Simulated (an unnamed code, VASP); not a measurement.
CrGe3 in VASP and in the unnamed code

```xyz
4
Lattice="4.1214 0.0000 0.0000 0.0000 4.1214 0.0000 0.0000 0.0000 4.1214" Properties=species:S:1:pos:R:3 pbc="T T T"
Cr    0.0000    0.0000    0.0000
Ge    2.0607    2.0607    0.0000
Ge    2.0607    0.0000    2.0607
Ge    0.0000    2.0607    2.0607
```

Change from the starting cell: species swapped into the EuBi3 type (Pm-3m, No. 221).

Alike in both runs: functional PBE; k mesh 12 × 12 × 12; occupations gaussian, width 0.1 eV; collinear spin.

The unnamed code relaxed the structure, and its values are those at the end. VASP's run is a single point on that final structure, the one shown.

|  | VASP | unnamed code |
| --- | --- | --- |
| version | VASP 6.6.1 | unnamed code |
| potentials or method | VASP PAW PBE potentials, release 64 (Cr_pv, Ge_d) | scalar-relativistic, plane waves, PAW |
| plane-wave cutoff (eV) | 520 | 420 |
| valence electrons in the cell | 54 | 56 |

```csv
,VASP,unnamed code,unnamed code less VASP
gap on the k mesh at the Fermi level (eV),none,none,-
pressure (GPa),0.0,0.0,+0.02
net moment per atom (μB),0.91,0.91,-0.001
size of the moment on the site where the two differ most (μB),3.48,3.51,+0.033
```

Site moments also hang on the region over which each program counts them. A gap of «none» marks a metal or a gap that the smearing closes. VASP's potentials hold 54 valence electrons a cell and the unnamed code's 56, so a difference there can come from the potentials and not from the codes.

Time and hardware:

|  | VASP | unnamed code |
| --- | --- | --- |
| wall time | not given | 207 s |
| run on | 1 core | 1 thread |
| processor | Intel Xeon 6975P-C (Granite Rapids) | Intel Xeon at 2.5 GHz (Skylake/Cascade Lake) |
| launch command | `mpirun -np 1 vasp_std > vasp.out` | `dft run input.yaml --threads 1 --pin off --max-ram 2560MiB --backend cpu --events-out ev --progress --plain --runs-dir out` |

Each run was timed once on a host shared with other jobs, which can slow it. The unnamed code's time covers its whole relaxation, of 4 steps. The unnamed code was a development build. These times show the scale of the cost.
